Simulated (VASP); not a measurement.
# Te2Mo (P6_3/mmc) in VASP: further runs

Runs on Te2Mo. Level: r2SCAN+D3(BJ). Tasks: single point.

Everything below comes from runs of VASP 6.6.1. Logs are shortened: lines on timing, memory, paths and dates and some standing lists are left out, and cuts for length are marked.

**The experiment to reproduce.**

From “Broadband infrared study of pressure-tunable Fano resonance and metallization transition in 2H-MoTe2”, 2022, pmc:9569381, for a bulk crystal of Te2Mo at 300 K: band gap 0.88 ± 0.05 eV (indirect).

The runs below are set against these values where they give the same quantity.

### 1 The cell of the first run

The structure is hexagonal, space group P6_3/mmc (No. 194). Conventional cell: a = 3.509 Å, b = 3.509 Å, c = 13.761 Å, α = 90.00°, β = 90.00°, γ = 120.00°. Te (site symmetry 3m) has 3 Mo at 2.71 Å and 7 Te at 3.51 to 3.59 Å within 3.6 Å. Within 3.6 Å of Mo (site symmetry -6m2) lie 6 Te at 2.71 Å and 6 Mo at 3.51 Å.

### 2 Single point, r2SCAN+D3(BJ) (24.46 Å³/atom)

Contents of POSCAR:

```
Te2Mo
1.0
    3.5092830237      0.0000000000      0.0000000000
   -1.7546415119      3.0391282476      0.0000000000
    0.0000000000      0.0000000000     13.7612524962
Te Mo
4 2
Direct
    0.3333333333      0.6666666667      0.6194299635
    0.6666666667      0.3333333333      0.1194299635
    0.3333333333      0.6666666667      0.8805700365
    0.6666666667      0.3333333333      0.3805700365
    0.3333333333      0.6666666667      0.2500000000
    0.6666666667      0.3333333333      0.7500000000
```

Contents of INCAR.step1:

```
PREC = Accurate
ENCUT = 520
ISMEAR = 0
SIGMA = 0.05
LREAL = False
LASPH = True
NELM = 100
NBANDS = 35
GGA = PE
ALGO = Normal
EDIFF = 1E-4
LWAVE = True
LCHARG = False
```

Contents of INCAR.step2:

```
PREC = Accurate
ENCUT = 520
EDIFF = 1E-6
ISMEAR = 0
SIGMA = 0.05
LREAL = False
LASPH = True
NELM = 100
ALGO = Normal
ISIF = 2
LWAVE = False
LCHARG = False
METAGGA = R2SCAN
LMIXTAU = True
IVDW = 12
VDW_S6 = 1.0
VDW_S8 = 0.78981345
VDW_A1 = 0.49484001
VDW_A2 = 5.73083694
NBANDS = 35
ISTART = 1
```

Contents of KPOINTS:

```
Automatic mesh
0
Gamma
  8 8 2
```

Potentials or basis: VASP PAW PBE potentials, release 64 (Te, Mo_sv).

Launch:

```sh
cat potpaw_PBE.64/Te/POTCAR potpaw_PBE.64/Mo_sv/POTCAR > POTCAR
cp INCAR.step1 INCAR
mpirun -np 1 vasp_std > vasp.out
cp INCAR.step2 INCAR
mpirun -np 1 vasp_std > vasp.out
```

OUTCAR:

```text
PREC = Accurate
   ENCUT = 520
   EDIFF = 1E-6
   ISMEAR = 0
   LREAL = False
   LASPH = True
   NELM = 100
   ISIF = 2
   METAGGA = R2SCAN
   IVDW = 12
   ISTART = 1
 IVDW          = 12

 ion  position               nearest neighbor table
   1  0.333  0.667  0.619-   6 2.71   6 2.71   6 2.71   3 3.59
   2  0.667  0.333  0.119-   5 2.71   5 2.71   5 2.71   4 3.59
   3  0.333  0.667  0.881-   6 2.71   6 2.71   6 2.71   1 3.59
   4  0.667  0.333  0.381-   5 2.71   5 2.71   5 2.71   2 3.59
   5  0.333  0.667  0.250-   2 2.71   4 2.71   2 2.71   4 2.71   2 2.71   4 2.71
   6  0.667  0.333  0.750-   1 2.71   3 2.71   1 2.71   3 2.71   1 2.71   3 2.71

  LATTYP: Found a hexagonal cell.
 ALAT       =     3.5092830237
 C/A-ratio  =     3.9213857655

  Lattice vectors:

 A1 = (   3.5092830237,   0.0000000000,   0.0000000000)
 A2 = (  -1.7546415119,   3.0391282476,   0.0000000000)
 A3 = (   0.0000000000,   0.0000000000,  13.7612524962)

Analysis of symmetry for initial positions (statically):
=====================================================================
 Subroutine PRICEL returns:
 Original cell was already a primitive cell.

 Routine SETGRP: Setting up the symmetry group for a
 hexagonal supercell.

 Subroutine GETGRP returns: Found 24 space group operations
 (whereof 12 operations were pure point group operations)
 out of a pool of 24 trial point group operations.

The static configuration has the point symmetry D_3d.
 The point group associated with its full space group is D_6h.

Analysis of symmetry for dynamics (positions and initial velocities):
=====================================================================
 Subroutine PRICEL returns:
 Original cell was already a primitive cell.

 Routine SETGRP: Setting up the symmetry group for a
 hexagonal supercell.

 Subroutine GETGRP returns: Found 24 space group operations
 (whereof 12 operations were pure point group operations)
 out of a pool of 24 trial point group operations.

The dynamic configuration has the point symmetry D_3d.
 The point group associated with its full space group is D_6h.

 Subroutine INISYM returns: Found 24 space group operations
 (whereof 12 operations are pure point group operations),
 and found     1 'primitive' translations

----------------------------------------------------------------------------------------

                                     Primitive cell

  volume of cell :     146.7660

  direct lattice vectors                    reciprocal lattice vectors
     3.509283024  0.000000000  0.000000000     0.284958492  0.164520862  0.000000000
    -1.754641512  3.039128248  0.000000000     0.000000000  0.329041725  0.000000000
     0.000000000  0.000000000 13.761252496     0.000000000  0.000000000  0.072667804

  length of vectors
     3.509283024  3.509283024 13.761252496     0.329041725  0.329041725  0.072667804

  position of ions in fractional coordinates (direct lattice)
     0.333333333  0.666666667  0.619429963
     0.666666667  0.333333333  0.119429963
     0.333333333  0.666666667  0.880570037
     0.666666667  0.333333333  0.380570037
     0.333333333  0.666666667  0.250000000
     0.666666667  0.333333333  0.750000000

  ion indices of the primitive-cell ions
   primitive index   ion index
                 1           1
                 2           2
                 3           3
                 4           4
                 5           5
                 6           6

----------------------------------------------------------------------------------------

 KPOINTS: Automatic mesh

Automatic generation of k-mesh.
 Grid dimensions read from file:
 generate k-points for:    8    8    2

 Generating k-lattice:

  Cartesian coordinates                     Fractional coordinates (reciprocal lattice)
     0.035619812  0.020565108  0.000000000     0.125000000  0.000000000  0.000000000
     0.000000000  0.041130216  0.000000000     0.000000000  0.125000000  0.000000000
     0.000000000  0.000000000  0.036333902     0.000000000  0.000000000  0.500000000

  Length of vectors
     0.041130216  0.041130216  0.036333902

  Shift w.r.t. Gamma in fractional coordinates (k-lattice)
     0.000000000  0.000000000  0.000000000

 Subroutine IBZKPT returns following result:
 ===========================================

 Found     20 irreducible k-points:

 Following reciprocal coordinates:
            Coordinates               Weight
  0.000000  0.000000  0.000000      1.000000
  0.125000  0.000000  0.000000      6.000000
  0.250000  0.000000  0.000000      6.000000
  0.375000  0.000000  0.000000      6.000000
  0.500000  0.000000  0.000000      3.000000
  0.125000  0.125000  0.000000      6.000000
[... 12 lines left out ...]
  0.250000  0.250000  0.500000      6.000000
  0.375000  0.250000  0.500000      6.000000
   k-points           NKPTS =     20   k-points in BZ     NKDIM =     20   number of bands    NBANDS=     35
   number of dos      NEDOS =    301   number of ions     NIONS =      6
   total plane-waves  NPLWV =  84672
   dimension x,y,z NGX =    28 NGY =   28 NGZ =  108
   dimension x,y,z NGXF=    56 NGYF=   56 NGZF=  216
   ions per type =               4   2
   NGX,Y,Z   is equivalent  to a cutoff of  13.26, 13.26, 13.05 a.u.
   NGXF,Y,Z  is equivalent  to a cutoff of  26.53, 26.53, 26.09 a.u.
 SYSTEM =  unknown system
   PREC   = accura    normal or accurate (medium, high low for compatibility)
   ISTART =      1    job   : 0-new  1-cont  2-samecut
   ICHARG =      0    charge: 1-file 2-atom 10-const
   ISPIN  =      1    spin polarized calculation?
   LNONCOLLINEAR =      F non collinear calculations
   LSORBIT =      F    spin-orbit coupling
   LASPH  =      T    aspherical Exc in radial PAW
   ENCUT  =  520.0 eV  38.22 Ry    6.18 a.u.   6.52  6.52 25.59*2*pi/ulx,y,z
   NELM   =    100;   NELMIN=  2; NELMDL=  0     # of ELM steps
   EDIFF  = 0.1E-05   stopping-criterion for ELM
   LREAL  =      F    real-space projection
   EDIFFG = 0.1E-04   stopping-criterion for IOM
   NSW    =      0    number of steps for IOM
   IBRION =     -1    ionic relax: 0-MD 1-quasi-New 2-CG
   NFREE  =      0    steps in history (QN), initial steepest desc. (CG)
   ISIF   =      2    stress and relaxation
   ISYM   =      2    0-nonsym 1-usesym 2-fastsym
   POTIM  = 0.5000    time-step for ionic-motion
   TEBEG  =    0.0;   TEEND  =   0.0 temperature during run
   PSTRESS=    0.0 pullay stress
   NELECT =      52.0000    total number of electrons
   NUPDOWN=      -1.0000    fix difference up-down
   EMIN   =  10.00;   EMAX   =-10.00  energy-range for DOS
   EFERMI =   0.00;   METHOD = LEGACY
   ISMEAR =     0;   SIGMA  =   0.05  broadening in eV -4-tet -1-fermi 0-gaus
   EFERMI_NEDOS =   21; number of points for ismear=-14 and -15
   IALGO  =     38    algorithm
   IMIX   =      4    mixing-type and parameters
     AMIX     =   0.40;   BMIX     =  1.00
     AMIX_MAG =   1.60;   BMIX_MAG =  1.00
  volume/ion in A,a.u.               =      24.46       165.07
  Fermi-wavevector in a.u.,A,eV,Ry     =   1.158424  2.189104 18.258281  1.341946
  Thomas-Fermi vector in A             =   2.295026
   LORBIT       =      0    0 simple, 1 ext, 2 COOP (PROOUT), +10 PAW based schemes
   METAGGA = R2SCAN    functional components
   LHFCALC =     F    Hartree Fock is set to
   AEXX    =    0.0000 exact exchange contribution
   IVDW    =    12    specifies the selected vdW correction
   LEPSILON=     F    determine dielectric tensor
   LRPA    =     F    only Hartree local field effects (RPA)
 non-spin polarized calculation
 Gauss-broadening in eV      SIGMA  =   0.05
  energy-cutoff  :      520.00
  volume of cell :      146.77
 maximum number of plane-waves:      4000
 NGX is ok and might be reduce to    28
   NGX = 13   NGY = 13   NGZ = 51

 number of electron      51.9999999 magnetization

 Free energy of the ion-electron system (eV)
  ---------------------------------------------------
  ext. energy  EPLUGINS =         0.00000000
  ---------------------------------------------------
  free energy    TOTEN  =      -155.53029491 eV

  energy without entropy =     -155.53029491  energy(sigma->0) =     -155.53029491

 E-fermi :   8.6392     XC(G=0): -11.1515

 val. band max:        8.4119369412   @ k =   0.0000   0.0000   0.0000
 cond. band min:       9.2428447471   @ k =   0.2500   0.1250   0.0000
 fundamental gap:      0.8309078059
 Fermi energy:         8.6391905301

 k-point     1 :       0.0000    0.0000    0.0000
  band No.  band energies     occupation
      1     -54.4265      2.00000
      2     -54.4265      2.00000
      3     -27.8776      2.00000
      4     -27.8775      2.00000
      5     -27.7506      2.00000
      6     -27.7506      2.00000
[... 27 lines left out ...]
     34      11.9251      0.00000
     35      14.7975      0.00000

 k-point     2 :       0.1250    0.0000    0.0000
  band No.  band energies     occupation
      1     -54.4248      2.00000
      2     -54.4248      2.00000
      3     -27.8726      2.00000
      4     -27.8726      2.00000
      5     -27.7725      2.00000
      6     -27.7725      2.00000
[... 27 lines left out ...]
     34      11.7902      0.00000
     35      15.4202      0.00000

 k-point     3 :       0.2500    0.0000    0.0000
  band No.  band energies     occupation
      1     -54.4207      2.00000
      2     -54.4207      2.00000
      3     -27.8606      2.00000
      4     -27.8605      2.00000
      5     -27.8248      2.00000
      6     -27.8248      2.00000
[... 27 lines left out ...]
     34      12.1774      0.00000
     35      15.0152      0.00000
[... 571 lines left out ...]
 k-point    19 :       0.2500    0.2500    0.5000
  band No.  band energies     occupation
      1     -54.4149      2.00000
      2     -54.4149      2.00000
      3     -27.8710      2.00000
      4     -27.8710      2.00000
      5     -27.8435      2.00000
      6     -27.8435      2.00000
[... 27 lines left out ...]
     34      12.2630      0.00000
     35      14.1182      0.00000

 k-point    20 :       0.3750    0.2500    0.5000
  band No.  band energies     occupation
      1     -54.4136      2.00000
      2     -54.4136      2.00000
      3     -27.8731      2.00000
      4     -27.8731      2.00000
      5     -27.8400      2.00000
      6     -27.8400      2.00000
[... 27 lines left out ...]
     34      12.2167      0.00000
     35      13.6552      0.00000

------------------------ aborting loop because EDIFF is reached ----------------------------------------

 Edisp (eV)   -1.54305

 E8    (eV) :    -0.5626

  FORCE on cell =-STRESS in cart. coord.  units (eV):
  Direction    XX          YY          ZZ          XY          YZ          ZX
  --------------------------------------------------------------------------------------
  -------------------------------------------------------------------------------------
  Total       1.65567     1.65567     1.72891    -0.00000    -0.00000     0.00000
  in kB      18.07424    18.07424    18.87369    -0.00000    -0.00000     0.00000
  external pressure =       18.34 kB  Pullay stress =        0.00 kB

 VOLUME and BASIS-vectors are now :
 -----------------------------------------------------------------------------
  energy-cutoff  :      520.00
  volume of cell :      146.77
      direct lattice vectors                 reciprocal lattice vectors
     3.509283024  0.000000000  0.000000000     0.284958492  0.164520862  0.000000000
    -1.754641512  3.039128248  0.000000000     0.000000000  0.329041725  0.000000000
     0.000000000  0.000000000 13.761252496     0.000000000  0.000000000  0.072667804

 POSITION                                       TOTAL-FORCE (eV/Angst)
 -----------------------------------------------------------------------------------
     -0.00000      2.02609      8.52413         0.000000     -0.000000     -0.026833
      1.75464      1.01304      1.64351         0.000000      0.000000     -0.026833
     -0.00000      2.02609     12.11775         0.000000     -0.000000      0.026833
      1.75464      1.01304      5.23712        -0.000000      0.000000      0.026833
     -0.00000      2.02609      3.44031         0.000000     -0.000000      0.000000
      1.75464      1.01304     10.32094        -0.000000      0.000000      0.000000
 -----------------------------------------------------------------------------------
    total drift:                               -0.000000      0.000000     -0.000000

  FREE ENERGIE OF THE ION-ELECTRON SYSTEM (eV)
  ---------------------------------------------------
  free  energy   TOTEN  =      -157.0733406554 eV

  energy  without entropy=     -157.0733406554  energy(sigma->0) =     -157.07334066
```

Wall time 5 min (1 thread of Intel Xeon 8259CL, shared host); peak memory 0.32 GiB.

What came out:

- Free energy: -157.0733 eV
- Pressure: 1.8 GPa
- Largest force: 0.027 eV/Å
- Band gap on the k mesh: 0.83 eV (least direct gap 1.30 eV)
- Dispersion energy per atom: -0.257 eV

Forces on the atoms (eV/Å):
```
Te   0.000  0.000 -0.027
Te   0.000  0.000 -0.027
Te   0.000  0.000  0.027
Te   0.000  0.000  0.027
Mo   0.000  0.000  0.000
Mo   0.000  0.000  0.000
```

Caveat: the PAW data sets were made with another functional, which shifts forces and pressure a little; spin-orbit coupling is left out, which moves the levels of the heavy elements.

### 3 Single point, r2SCAN+D3(BJ) (24.97 Å³/atom)

This run uses another cell than the first one, of 24.97 Å³/atom.

Contents of POSCAR:

```
Te2Mo
1.0
    3.5243620127      0.0000000000      0.0000000000
   -1.7621810063      3.0521870351      0.0000000000
    0.0000000000      0.0000000000     13.9279940967
Te Mo
4 2
Direct
    0.3333333333      0.6666666667      0.6211225493
    0.6666666667      0.3333333333      0.1211225493
    0.3333333333      0.6666666667      0.8788774507
    0.6666666667      0.3333333333      0.3788774507
    0.3333333333      0.6666666667      0.2500000000
    0.6666666667      0.3333333333      0.7500000000
```

Contents of INCAR.step1:

```
  PREC = Accurate
  ENCUT = 520
  ISMEAR = 0
  SIGMA = 0.05
  LREAL = False
  LASPH = True
  NELM = 80
  NBANDS = 35
  GGA = PE
  ALGO = Normal
  EDIFF = 1E-4
  LWAVE = True
  LCHARG = False
```

Contents of INCAR.step2:

```
  PREC = Accurate
  ENCUT = 520
  EDIFF = 1E-6
  ISMEAR = 0
  SIGMA = 0.05
  LREAL = False
  LASPH = True
  NELM = 80
  ALGO = Normal
  ISIF = 2
  LWAVE = False
  LCHARG = False
  METAGGA = R2SCAN
  LMIXTAU = True
  IVDW = 12
  VDW_S6 = 1.0
  VDW_S8 = 0.78981345
  VDW_A1 = 0.49484001
  VDW_A2 = 5.73083694
  NBANDS = 35
  ISTART = 1
```

Contents of KPOINTS:

```
regular mesh
0
Gamma
  8 8 2
```

Potentials or basis: VASP PAW PBE potentials, release 64 (Te, Mo_sv).

Launch:

```sh
cat potpaw_PBE.64/Te/POTCAR potpaw_PBE.64/Mo_sv/POTCAR > POTCAR
cp INCAR.step1 INCAR
mpirun -np 1 vasp_std > vasp.out
cp INCAR.step2 INCAR
mpirun -np 1 vasp_std > vasp.out
```

Wall time 5.4 min (1 thread of Intel Xeon 8259CL, shared host); peak memory 0.32 GiB.

It converged, with:

```yaml
Free_energy: -157.0970 eV
Pressure: 0.9 GPa
Largest_force: 0.027 eV/Å
Band_gap_on_the_k_mesh: 0.89 eV (least direct gap 1.29 eV)
Dispersion_energy_per_atom: -0.252 eV
```

Forces on the atoms (eV/Å):
```
Te   0.000  0.000 -0.027
Te   0.000  0.000 -0.027
Te   0.000  0.000  0.027
Te   0.000  0.000  0.027
Mo   0.000  0.000  0.000
Mo   0.000  0.000  0.000
```

Stress tensor (GPa, compression positive):
```
0.84 0.00 0.00
0.00 0.84 0.00
0.00 0.00 0.93
```

Levels at points of the mesh, in eV from the valence-band top:
| k point | band 23 | band 24 | band 25 | band 26 | band 27 | band 28 | band 29 | band 30 |
| --- | --- | --- | --- | --- | --- | --- | --- | --- |
| (0.00, 0.00, 0.00) | -1.18 | -1.08 | -0.40 | 0.00 | 2.97 | 2.97 | 3.10 | 3.10 |
| (0.50, 0.00, 0.00) | -1.09 | -1.03 | -0.78 | -0.49 | 1.29 | 1.36 | 1.54 | 1.86 |
| (0.00, 0.00, 0.50) | -1.20 | -1.20 | -0.10 | -0.10 | 3.01 | 3.01 | 3.01 | 3.01 |
| (0.50, 0.00, 0.50) | -1.04 | -1.04 | -0.64 | -0.64 | 1.32 | 1.32 | 1.71 | 1.71 |

Caveat: the PAW data sets were made with another functional, which shifts forces and pressure a little; spin-orbit coupling is left out, which moves the levels of the heavy elements.

### 4 Single point, r2SCAN+D3(BJ)

This run uses another cell than the first one, of 25.48 Å³/atom.

Contents of POSCAR:

```
Te2Mo
1.0
    3.5376377497      0.0000000000      0.0000000000
   -1.7688188748      3.0636841606      0.0000000000
    0.0000000000      0.0000000000     14.1057701329
Te Mo
4 2
Direct
    0.3333333333      0.6666666667      0.6228877776
    0.6666666667      0.3333333333      0.1228877776
    0.3333333333      0.6666666667      0.8771122224
    0.6666666667      0.3333333333      0.3771122224
    0.3333333333      0.6666666667      0.2500000000
    0.6666666667      0.3333333333      0.7500000000
```

Contents of INCAR.step1:

```
PREC = Accurate
ENCUT = 520
ISMEAR = 0
SIGMA = 0.05
LREAL = False
LASPH = True
NELM = 60
NBANDS = 35
GGA = PE
ALGO = Normal
EDIFF = 1E-4
LWAVE = True
LCHARG = False
```

Contents of INCAR.step2:

```
PREC = Accurate
ENCUT = 520
EDIFF = 1E-6
ISMEAR = 0
SIGMA = 0.05
LREAL = False
LASPH = True
NELM = 60
ALGO = Normal
ISIF = 2
LWAVE = False
LCHARG = False
METAGGA = R2SCAN
LMIXTAU = True
IVDW = 12
VDW_S6 = 1.0
VDW_S8 = 0.78981345
VDW_A1 = 0.49484001
VDW_A2 = 5.73083694
NBANDS = 35
ISTART = 1
```

Contents of KPOINTS:

```
Automatic mesh
0
Gamma
  8 8 2
```

Launch:

```sh
cat potpaw_PBE.64/Te/POTCAR potpaw_PBE.64/Mo_sv/POTCAR > POTCAR
cp INCAR.step1 INCAR
mpirun -np 1 vasp_std > vasp.out
cp INCAR.step2 INCAR
mpirun -np 1 vasp_std > vasp.out
```

Wall time 5.5 min (1 thread of Intel Xeon 8259CL, shared host); peak memory 0.33 GiB.

It converged, with:

* Free energy: -157.1040 eV
* Pressure: 0.1 GPa
* Largest force: 0.030 eV/Å
* Band gap on the k mesh: 0.94 eV (least direct gap 1.28 eV)
* Dispersion energy per atom: -0.246 eV

Forces on the atoms (eV/Å):
```
Te   0.000  0.000 -0.030
Te   0.000  0.000 -0.030
Te   0.000  0.000  0.030
Te   0.000  0.000  0.030
Mo   0.000  0.000  0.000
Mo   0.000  0.000  0.000
```

Stress tensor (GPa, compression positive):
```
0.06 0.00 0.00
0.00 0.06 0.00
0.00 0.00 0.18
```

Levels at points of the mesh, in eV from the valence-band top:
```csv
k point,band 24,band 25,band 26,band 27,band 28,band 29
"(0.00, 0.00, 0.00)",-1.00,-0.47,0.00,2.98,2.98,3.09
"(0.50, 0.00, 0.00)",-0.98,-0.75,-0.50,1.30,1.36,1.57
"(0.00, 0.00, 0.50)",-1.18,-0.11,-0.11,3.01,3.01,3.01
"(0.50, 0.00, 0.50)",-0.99,-0.62,-0.62,1.33,1.33,1.72
```

Caveat: the PAW data sets were made with another functional, which shifts forces and pressure a little; spin-orbit coupling is left out, which moves the levels of the heavy elements.

(Part 1 of 2 ends here.)
